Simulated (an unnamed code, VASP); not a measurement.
**Si3B2: VASP beside the unnamed code**

```
Si B
1.0
     5.89475    0.00000    0.00000
     0.00000    5.89475    0.00000
     0.00000    0.00000    3.04003
Si B
6 4
Direct
  0.00000 0.00000 0.00000
  0.50000 0.50000 0.00000
  0.18621 0.68621 0.50000
  0.31379 0.18621 0.50000
  0.81379 0.31379 0.50000
  0.68621 0.81379 0.50000
  0.39586 0.89586 0.00000
  0.10414 0.39586 0.00000
  0.60414 0.10414 0.00000
  0.89586 0.60414 0.00000
```

Alike in both runs: task relaxation of cell and atoms; functional PBE; k mesh 6 × 6 × 12; occupations gaussian, width 0.1 eV; no spin polarisation.

|  | VASP | unnamed code |
| --- | --- | --- |
| version | VASP 6.6.1 | unnamed code |
| potentials or method | VASP PAW PBE potentials, release 64 (Si, B) | scalar-relativistic, plane waves, PAW |
| plane-wave cutoff (eV) | 600 | 420 |
| valence electrons in the cell | 36 | 36 |

```csv
,VASP,unnamed code,unnamed code less VASP
"gap on the k mesh at the Fermi level, each at its own relaxed structure (eV)",none,none,-
relaxed volume (Å³/atom),11.48,11.48,+0.003
relaxed length of the cell vector where the two differ most in proportion (Å),4.128,4.129,+0.0013
```

A gap of «none» marks a metal or a gap that the smearing closes.

Cost of the runs:

- unnamed code: 192 s of wall time on 1 thread of an Arm Neoverse V2, started by `dft run input.yaml --threads 1 --pin off --max-ram 2560MiB --backend cpu --events-out ev --progress --plain --runs-dir out`.

Each time is that of a single run on a host shared with other jobs, which can slow it. The unnamed code's time covers its whole relaxation, of 17 steps. The unnamed code was a development build. These times show the scale of the cost.
